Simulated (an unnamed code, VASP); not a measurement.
**One calculation of AgI, two programs**

```
Ag I
1.0
     4.68633    0.00000    0.00000
    -2.34316    4.05848    0.00000
     0.00000    0.00000    7.66359
Ag I
2 2
Cartesian
  0.0000 2.7057 0.0005
  2.3432 1.3528 3.8323
  0.0000 2.7057 2.8733
  2.3432 1.3528 6.7051
```

Alike in both runs: functional PBE; k mesh 6 × 6 × 4; occupations gaussian, width 0.02 eV; no spin polarisation.

The unnamed code relaxed the structure, and its values are those at the end. VASP's run is a single point on that final structure, the one shown.

```csv
,VASP,unnamed code
version,VASP 6.6.1,unnamed code
potentials or method,"VASP PAW PBE potentials, release 64 (Ag, I)","scalar-relativistic, plane waves, PAW"
plane-wave cutoff (eV),500,420
valence electrons in the cell,36,72
```

|  | VASP | unnamed code | unnamed code less VASP |
| --- | --- | --- | --- |
| gap on the k mesh at the Fermi level (eV) | 1.37 | 1.37 | -0.002 |
| least direct gap on the mesh (eV) | 1.37 | 1.37 | -0.002 |
| pressure (GPa) | -0.1 | 0.0 | +0.06 |

The functional is the same, so the differences come from potentials, cutoffs and numerics. VASP's potentials hold 36 valence electrons a cell and the unnamed code's 72, so a difference there can come from the potentials and not from the codes.

Spin-orbit coupling is off throughout.

Run times:

- unnamed code: 21 s of wall time on 4 threads of an Arm Neoverse V1, started by `dft run input.yaml --threads 4 --pin off --max-ram 9216MiB --backend cpu --events-out ev --progress --plain --runs-dir out`.

Each time is that of a single run on a shared host, so it is rough. The unnamed code's time covers its whole relaxation, of 5 steps. The unnamed code was a development build.
